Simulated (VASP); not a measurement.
**KBr: single point with LDA**

Crystal: KBr.

```
K Br
1.0
     0.00000    3.68830    3.68830
     3.68830    0.00000    3.68830
     3.68830    3.68830    0.00000
K Br
1 1
Direct
  0.00000 0.00000 0.00000
  0.25000 0.25000 0.25000
```

```json
{
 "Program": "VASP 6.6.1",
 "Task": "single point",
 "Functional": "LDA",
 "Potentials or basis": "VASP PAW LDA potentials, release 64 (K_sv, Br)",
 "Cutoff": "520 eV",
 "k mesh": "6 × 6 × 6",
 "Occupations": "gaussian, width 0.01 eV",
 "Spin": "no spin polarisation",
 "Dipole correction": "no",
 "Further INCAR settings": "ALGO = Normal; EDIFF = 1e-06; NBANDS = 15"
}
```

The pressure is -1.0 GPa and the band gap on the k mesh is 3.99 eV (least direct gap 4.01 eV).

Levels at points of the mesh, in eV from the valence-band top:
```tsv
k point	band 5	band 6	band 7	band 8	band 9	band 10	band 11	band 12
(0.00, 0.00, 0.00)	-11.16	-0.02	-0.02	-0.02	3.99	8.43	8.43	9.41
(0.50, 0.00, 0.00)	-10.96	-0.42	0.00	0.00	6.26	6.72	7.99	7.99
(0.50, 0.50, 0.00)	-10.89	-0.46	-0.02	-0.02	5.82	6.93	8.67	9.28
```

It took 25 s on 1 thread of Intel(R) Xeon(R) 6975P-C (Granite Rapids), on a shared host, peak memory 0.19 GiB.

Caveat: the structure was generated, so it needn't be the stable form of KBr. A k mesh can miss the band edges.
